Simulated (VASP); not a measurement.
# TePb (Fm-3m) in VASP: vibrations by perturbation theory with LDA

Aim: the vibrations by perturbation theory of TePb with LDA.

All numbers are computed with VASP 6.6.1; they aren't measurements. Logs are shortened: lines on timing, memory, paths and dates and some standing lists are left out, and cuts for length are marked.

**1. The cell of the first run**

It takes space group Fm-3m (No. 225, cubic). The conventional cell has a = 6.454 Å, b = 6.454 Å, c = 6.454 Å, α = 90.00°, β = 90.00°, γ = 90.00°. Within 4.2 Å of Te (site symmetry m-3m) lie 6 Pb at 3.23 Å. Within 4.2 Å of Pb (site symmetry m-3m) lie 6 Te at 3.23 Å.

**2. Vibrations by perturbation theory, LDA**

Contents of INCAR:

```
PREC = Accurate
ENCUT = 500
EDIFF = 1E-8
ISMEAR = 0
SIGMA = 0.01
LREAL = False
LASPH = True
NELM = 120
ALGO = Normal
ISIF = 2
LWAVE = False
LCHARG = False
IBRION = 8
NSW = 1
LEPSILON = True
GGA_COMPAT = False
```

Contents of KPOINTS:

```
regular mesh
0
Gamma
  8 8 8
```

Contents of POSCAR:

```
TePb
1.0
    0.0000000000      3.2270500000      3.2270500000
    3.2270500000      0.0000000000      3.2270500000
    3.2270500000      3.2270500000      0.0000000000
Te Pb
1 1
Direct
    0.5000000000      0.5000000000      0.5000000000
    0.0000000000      0.0000000000      0.0000000000
```

Potentials or basis: VASP PAW LDA potentials, release 64 (Te, Pb_d).

On the command line:

```
cat potpaw_LDA.64/Te/POTCAR potpaw_LDA.64/Pb_d/POTCAR > POTCAR
mpirun -np 1 vasp_std > vasp.out
```

OUTCAR:

```text
PREC = Accurate
   ENCUT = 500
   EDIFF = 1E-8
   ISMEAR = 0
   LREAL = False
   LASPH = True
   NELM = 120
   ISIF = 2
   IBRION = 8
   NSW = 1
   LEPSILON = True

 ion  position               nearest neighbor table
   1  0.500  0.500  0.500-   2 3.23   2 3.23   2 3.23   2 3.23   2 3.23   2 3.23
   2  0.000  0.000  0.000-   1 3.23   1 3.23   1 3.23   1 3.23   1 3.23   1 3.23

  LATTYP: Found a face centered cubic cell.
 ALAT       =     6.4541000000

  Lattice vectors:

 A1 = (   0.0000000000,   3.2270500000,   3.2270500000)
 A2 = (   3.2270500000,   0.0000000000,   3.2270500000)
 A3 = (   3.2270500000,   3.2270500000,   0.0000000000)

Analysis of symmetry for initial positions (statically):
=====================================================================
 Subroutine PRICEL returns:
 Original cell was already a primitive cell.

 Routine SETGRP: Setting up the symmetry group for a
 face centered cubic supercell.

 Subroutine GETGRP returns: Found 48 space group operations
 (whereof 48 operations were pure point group operations)
 out of a pool of 48 trial point group operations.

The static configuration has the point symmetry O_h .

Analysis of symmetry for dynamics (positions and initial velocities):
=====================================================================
 Subroutine PRICEL returns:
 Original cell was already a primitive cell.

 Routine SETGRP: Setting up the symmetry group for a
 face centered cubic supercell.

 Subroutine GETGRP returns: Found 48 space group operations
 (whereof 48 operations were pure point group operations)
 out of a pool of 48 trial point group operations.

The dynamic configuration has the point symmetry O_h .

 Subroutine INISYM returns: Found 48 space group operations
 (whereof 48 operations are pure point group operations),
 and found     1 'primitive' translations

----------------------------------------------------------------------------------------

                                     Primitive cell

  volume of cell :      67.2120

  direct lattice vectors                    reciprocal lattice vectors
     0.000000000  3.227050000  3.227050000    -0.154940271  0.154940271  0.154940271
     3.227050000  0.000000000  3.227050000     0.154940271 -0.154940271  0.154940271
     3.227050000  3.227050000  0.000000000     0.154940271  0.154940271 -0.154940271

  length of vectors
     4.563737876  4.563737876  4.563737876     0.268364421  0.268364421  0.268364421

  position of ions in fractional coordinates (direct lattice)
     0.500000000  0.500000000  0.500000000
     0.000000000  0.000000000  0.000000000

  ion indices of the primitive-cell ions
   primitive index   ion index
                 1           1
                 2           2

----------------------------------------------------------------------------------------

 KPOINTS: regular mesh

Automatic generation of k-mesh.
 Grid dimensions read from file:
 generate k-points for:    8    8    8

 Generating k-lattice:

  Cartesian coordinates                     Fractional coordinates (reciprocal lattice)
[... 558 lines left out ...]
  ---------------------------------------------------
  ---------------------------------------------------
  free energy    TOTEN  =        -6.10922618 eV

  energy without entropy =       -6.10922618

------------------------ aborting loop because EDIFF is reached ----------------------------------------

--------------------------------------- Ionic step        2  -------------------------------------------

------------------------ aborting loop because EDIFF is reached ----------------------------------------

--------------------------------------- Ionic step        3  -------------------------------------------

------------------------ aborting loop because EDIFF is reached ----------------------------------------

 PIEZOELECTRIC TENSOR FIELD DIRECTION 3  (e Angst)
 -----------------------------------------------------------------------------
     0.01339  0.00000  0.00000           (  0.00002  0.00000  0.00000)
     0.00000  0.01339 -0.00000           (  0.00000  0.00002  0.00000)
     0.00000 -0.00000 -0.01551           (  0.00000  0.00000 -0.00001)

 PIEZOELECTRIC TENSOR FIELD DIRECTION 3  (C/m^2)
 -----------------------------------------------------------------------------
     0.00319  0.00000  0.00000
     0.00000  0.00319 -0.00000
     0.00000 -0.00000 -0.00370

--------------------------------------- Ionic step        4  -------------------------------------------

------------------------ aborting loop because EDIFF is reached ----------------------------------------

[... ionic steps 5 to 6 ...]

--------------------------------------- Ionic step        7  -------------------------------------------

 Free energy of the ion-electron system (eV)
  ---------------------------------------------------
  ---------------------------------------------------
  free energy    TOTEN  =        -0.33737358 eV

  energy without entropy =       -0.33737358

------------------------ aborting loop because EDIFF is reached ----------------------------------------

 INTERNAL STRAIN TENSOR  FOR ION    2  DIRECTION 1   (eV/Angst):
 -----------------------------------------------------------------------------
     0.01254 -0.00000  0.00000
    -0.00000 -0.00157 -0.00000
    -0.00000 -0.00000 -0.00157

 MACROSCOPIC STATIC DIELECTRIC TENSOR (including local field effects in DFT)
 ------------------------------------------------------
          32.463794     0.000000    -0.000000
           0.000000    32.463794     0.000000
           0.000000     0.000000    32.463794
 ------------------------------------------------------

 PIEZOELECTRIC TENSOR (including local field effects)  for field in x, y, z        (e  Angst)
          XX          YY          ZZ          XY          YZ          ZX
  --------------------------------------------------------------------------------
  x     0.00000     0.00000     0.00000     0.00000     0.00000     0.00000
  y     0.00000     0.00000     0.00000     0.00000     0.00000     0.00000
  z     0.00000     0.00000     0.00000     0.00000     0.00000     0.00000

 PIEZOELECTRIC TENSOR (including local field effects)  for field in x, y, z        (C/m^2)
          XX          YY          ZZ          XY          YZ          ZX
  --------------------------------------------------------------------------------
  x     0.00000     0.00000     0.00000     0.00000     0.00000     0.00000
  y     0.00000     0.00000     0.00000     0.00000     0.00000     0.00000
  z     0.00000     0.00000     0.00000     0.00000     0.00000     0.00000

 BORN EFFECTIVE CHARGES (including local field effects) (in |e|, cummulative output)
 ---------------------------------------------------------------------------------
 ion    1
    1    -5.87131     0.00000     0.00000
    2     0.00000    -5.87131     0.00000
    3     0.00000     0.00000    -5.87131
 ion    2
    1     5.87131     0.00000     0.00000
    2     0.00000     5.87131     0.00000
    3     0.00000     0.00000     5.87131

 INTERNAL STRAIN TENSOR FOR ION    2 for displacements in x,y,z  (eV/Angst):
          X           Y           Z          XY          YZ          ZX
  --------------------------------------------------------------------------------
  x     0.00000     0.00000     0.00000     0.00000     0.00000     0.00000
  y     0.00000     0.00000     0.00000     0.00000     0.00000     0.00000
  z     0.00000     0.00000     0.00000     0.00000     0.00000     0.00000

 SECOND DERIVATIVES (NOT SYMMETRIZED)
 ------------------------------------
               1X          1Y          1Z          2X          2Y          2Z
  1X    -0.234636    0.000000    0.000000    0.234636    0.000000    0.000000
  1Y     0.000000   -0.234636    0.000000    0.000000    0.234636    0.000000
  1Z     0.000000    0.000000   -0.234636    0.000000    0.000000    0.234636
  2X     0.243464    0.000000    0.000000   -0.243464    0.000000    0.000000
  2Y     0.000000    0.243464    0.000000    0.000000   -0.243464    0.000000
  2Z     0.000000    0.000000    0.243464    0.000000    0.000000   -0.243464

 Eigenvectors and eigenvalues of the dynamical matrix
 ----------------------------------------------------

   1 f  =    0.858282 THz     5.392744 2PiTHz   28.629202 cm-1     3.549567 meV
             X         Y         Z           dx          dy          dz
      3.227050  3.227050  3.227050     0.671821    0.398455   -0.000000
      0.000000  0.000000  0.000000    -0.537057   -0.318527    0.000000
[... 21 lines left out ...]
   6 f/i=    0.007730 THz     0.048570 2PiTHz    0.257852 cm-1     0.031970 meV
             X         Y         Z           dx          dy          dz
      3.227050  3.227050  3.227050     0.081635   -0.364870   -0.500096
      0.000000  0.000000  0.000000     0.102119   -0.456427   -0.625585

--------------------------------------------------------------------------------------------------------

 MACROSCOPIC STATIC DIELECTRIC TENSOR IONIC CONTRIBUTION
 ------------------------------------------------------
         388.173009     0.000000     0.000000
           0.000000   388.173009    -0.000000
           0.000000    -0.000000   388.173009
 ------------------------------------------------------

 ELASTIC MODULI CONTR FROM IONIC RELAXATION (kBar)
 Direction    XX          YY          ZZ          XY          YZ          ZX
 --------------------------------------------------------------------------------
 XX           0.0000      0.0000      0.0000      0.0000      0.0000      0.0000
 YY           0.0000      0.0000      0.0000      0.0000      0.0000      0.0000
 ZZ           0.0000      0.0000      0.0000      0.0000      0.0000      0.0000
 XY           0.0000      0.0000      0.0000      0.0000      0.0000      0.0000
 YZ           0.0000      0.0000      0.0000      0.0000      0.0000      0.0000
 ZX           0.0000      0.0000      0.0000      0.0000      0.0000      0.0000
 --------------------------------------------------------------------------------

 PIEZOELECTRIC TENSOR IONIC CONTR  for field in x, y, z        (C/m^2)
          XX          YY          ZZ          XY          YZ          ZX
  --------------------------------------------------------------------------------
  x     0.00000     0.00000     0.00000     0.00000     0.00000     0.00000
  y     0.00000     0.00000     0.00000     0.00000     0.00000     0.00000
  z     0.00000     0.00000     0.00000     0.00000     0.00000     0.00000
```

It used 630 s of CPU time on 1 thread of Intel Xeon 8481C (shared host).

Results:

```yaml
Electronic_dielectric_tensor_diagonal: 32.46
Born_charges_mean_of_the_diagonal: Te -5.87; Pb +5.87 e
Highest_phonon_frequency_at_Γ_LO-TO_splitting_left_out: 29 cm⁻¹
```

Phonon frequencies in cm⁻¹ (negative: imaginary):
```csv
q point,frequencies
"(0.000, 0.000, 0.000)",0 0 0 29 29 29
```

Electronic dielectric tensor:
```
32.46  0.00  0.00
 0.00 32.46  0.00
 0.00  0.00 32.46
```

Born effective charge tensors (e):
atom 1, Te
```
-5.87  0.00  0.00
 0.00 -5.87  0.00
 0.00  0.00 -5.87
```
atom 2, Pb
```
5.87 0.00 0.00
0.00 5.87 0.00
0.00 0.00 5.87
```

Caveat: the cell stands under pressure or tension, which shifts response properties; spin-orbit coupling is left out, which moves the levels of the heavy elements.
